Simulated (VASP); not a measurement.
# Ta2N3: single point with r2SCAN

The system is Ta2N3.

```xyz
20
Lattice="8.2027 0.0000 0.0000 0.0000 2.9865 0.0000 0.0000 0.0000 8.1638" Properties=species:S:1:pos:R:3 pbc="T T T"
Ta    0.1714    0.7466    5.6084
Ta    8.0314    2.2399    2.5554
Ta    3.9300    2.2399    1.5265
Ta    4.2727    0.7466    6.6373
Ta    1.5904    0.7466    0.0411
Ta    6.6123    2.2399    8.1227
Ta    2.5110    2.2399    4.1230
Ta    5.6917    0.7466    4.0408
N     3.7226    0.7466    3.0587
N     4.4801    2.2399    5.1051
N     0.3788    2.2399    7.1406
N     7.8240    0.7466    1.0232
N     0.9923    0.7466    3.6852
N     7.2104    2.2399    4.4785
N     3.1090    2.2399    7.7671
N     5.0937    0.7466    0.3966
N     2.2981    0.7466    5.7114
N     5.9046    2.2399    2.4524
N     1.8033    2.2399    1.6295
N     6.3995    0.7466    6.5342
```

| Property | Result |
| --- | --- |
| Program | VASP 6.6.1 |
| Task | single point |
| Functional | r2SCAN |
| Potentials or basis | VASP PAW PBE potentials, release 64 (Ta_pv, N) |
| Cutoff | 520 eV |
| k mesh | 4 × 8 × 4 |
| Occupations | gaussian, width 0.05 eV |
| Spin | no spin polarisation |
| Dipole correction | no |
| Further INCAR settings | LREAL = Auto; ALGO = Normal; EDIFF = 1e-06; NBANDS = 90 |

| Property | Result |
| --- | --- |
| Pressure | -0.1 GPa |
| Largest force | 0.033 eV/Å |
| Band gap on the k mesh | zero (bands 74 and 75 overlap by 1.32 eV) |

Forces in eV/Å, atoms in the order of the input:
```
Ta  -0.005  0.000 -0.022
Ta   0.005  0.000  0.022
Ta   0.005  0.000 -0.022
Ta  -0.005  0.000  0.022
Ta   0.017  0.000  0.007
Ta  -0.017  0.000 -0.007
Ta  -0.017  0.000  0.007
Ta   0.017  0.000 -0.007
N   -0.018  0.000  0.028
N    0.018  0.000 -0.028
N    0.018  0.000  0.028
N   -0.018  0.000 -0.028
N    0.013  0.000 -0.009
N   -0.013  0.000  0.009
N   -0.013  0.000 -0.009
N    0.013  0.000  0.009
N    0.017  0.000  0.002
N   -0.017  0.000 -0.002
N   -0.017  0.000  0.002
N    0.017  0.000 -0.002
```

Stress tensor (GPa, compression positive):
```
-0.01  0.00  0.00
 0.00 -0.45  0.00
 0.00  0.00  0.17
```

Levels at points of the mesh, in eV from the Fermi level:
```tsv
k point	band 71	band 72	band 73	band 74	band 75	band 76	band 77	band 78
(0.00, 0.00, 0.00)	-1.94	-1.36	-1.36	-1.06	-0.20	-0.05	1.28	1.48
(0.50, 0.00, 0.00)	-2.05	-2.05	-1.33	-1.33	-0.19	-0.19	1.38	1.38
(0.00, 0.50, 0.00)	-2.75	-2.75	0.14	0.14	0.65	0.65	2.57	2.57
(0.50, 0.50, 0.00)	-2.71	-2.71	0.22	0.22	0.22	0.22	2.86	2.86
(0.00, 0.00, 0.50)	-1.86	-1.86	-1.31	-1.31	-0.24	-0.24	1.58	1.58
(0.50, 0.00, 0.50)	-1.72	-1.72	-1.15	-1.15	-1.01	-1.01	1.72	1.72
(0.00, 0.50, 0.50)	-2.80	-2.80	0.31	0.31	0.44	0.44	2.55	2.55
(0.50, 0.50, 0.50)	-2.87	-2.87	0.23	0.23	0.23	0.23	2.85	2.85
```

Run time: 17 min on 4 MPI ranks on Oxide Virtual Turin-like Processor, on a shared host, peak memory 0.65 GiB a rank.

Caveat: the PAW data sets were made with another functional, which shifts forces and pressure a little; spin-orbit coupling is left out, which moves the levels of the heavy elements.
